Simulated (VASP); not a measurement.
Input of a VASP 6.6.1 run:

File INCAR:

```
SYSTEM = InGaSe
PREC = Accurate ; ENCUT = 500
EDIFF = 1E-6 ; ISMEAR = 0
SIGMA = 0.1 ; LREAL = .False.
LASPH = .True. ; NELM = 120
ALGO = Normal ; ISIF = 2
LWAVE = .False. ; LCHARG = .False.
GGA = PE ; NBANDS = 41
GGA_COMPAT = .False.
```

File KPOINTS:

```
regular mesh
0
Gamma
  4 4 2
  0 0 0
```

Contents of POSCAR:

```
InGaSe
1.0
    4.1564656388      0.0000000000      0.0000000000
    0.0000000000      4.1564656388      0.0000000000
    0.0000000000      0.0000000000      8.8889696042
In Ga Se
2 2 2
Direct
    0.5000000000      0.0000000000      0.3140985509
    0.0000000000      0.5000000000      0.6859014491
    0.0000000000      0.5000000000      0.0174442214
    0.5000000000      0.0000000000      0.9825557786
    0.0000000000      0.5000000000      0.3027822679
    0.5000000000      0.0000000000      0.6972177321
```

Potentials or basis: VASP PAW PBE potentials, release 64 (In_d, Ga_d, Se).

Launch:

```sh
$ cat potpaw_PBE.64/In_d/POTCAR potpaw_PBE.64/Ga_d/POTCAR potpaw_PBE.64/Se/POTCAR > POTCAR
$ mpirun -np 1 vasp_std > vasp.out
```

Estimate the pressure.

0.8 GPa.

Predict the largest force.

0.285 eV/Å.

What does it give for the band gap on the k mesh?

Zero (bands 32 and 33 overlap by 2.65 eV).

Forces on the atoms (eV/Å):
```
In   0.000  0.000 -0.057
In   0.000  0.000  0.057
Ga   0.000  0.000  0.100
Ga   0.000  0.000 -0.100
Se   0.000  0.000  0.285
Se   0.000  0.000 -0.285
```

Caveat: the k points lie up to 0.38 Å⁻¹ apart, too coarse for converged energies and pressures of a metal; spin-orbit coupling is left out, which moves the levels of the heavy elements.

The PBE single point behind this (6 atoms in its input) took 68 s (wall time) on one MPI rank of Intel Xeon (Emerald Rapids). The host was shared with other jobs, which can slow a run.
